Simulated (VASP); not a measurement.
Input of a VASP 6.6.1 run:

File INCAR:

```
ALGO = Normal ; EDIFF = 1E-6
ENCUT = 1350 ; GGA = CA
GGA_COMPAT = False ; ISIF = 2
ISMEAR = 0 ; LASPH = True
LCHARG = False ; LREAL = False
LWAVE = False ; NBANDS = 19
NELM = 120 ; PREC = Accurate
SIGMA = 0.02
```

The input KPOINTS:

```
k-points
0
Gamma
  6 6 6
```

File POSCAR:

```
BaF2
1.0
    0.0000000000      3.1230009549      3.1230009549
    3.1230009549      0.0000000000      3.1230009549
    3.1230009549      3.1230009549      0.0000000000
Ba F
1 2
Direct
    0.0000000000      0.0000000000      0.0000000000
    0.2500000000      0.2500000000      0.2500000000
    0.7500000000      0.7500000000      0.7500000000
```

Potentials or basis: VASP PAW LDA potentials, release 64 (Ba_sv, F_h).

Run with:

```sh
$ cat potpaw_LDA.64/Ba_sv/POTCAR potpaw_LDA.64/F_h/POTCAR > POTCAR
$ mpirun -np 1 vasp_std > vasp.out
```

Question: Predict the pressure.

Answer: -4.7 GPa.

Question: Predict the band gap on the k mesh.

Answer: 6.32 eV (least direct gap 6.38 eV).

Caveat: the cell stands under tension; spin-orbit coupling is left out, which moves the levels of the heavy elements. A k mesh can miss the band edges.

Run time: the LDA single point behind this (3 atoms in its input) took 71 s of wall time on one MPI rank of Intel Xeon Platinum 8259CL (Skylake/Cascade Lake). The host was shared, so the time is rough.
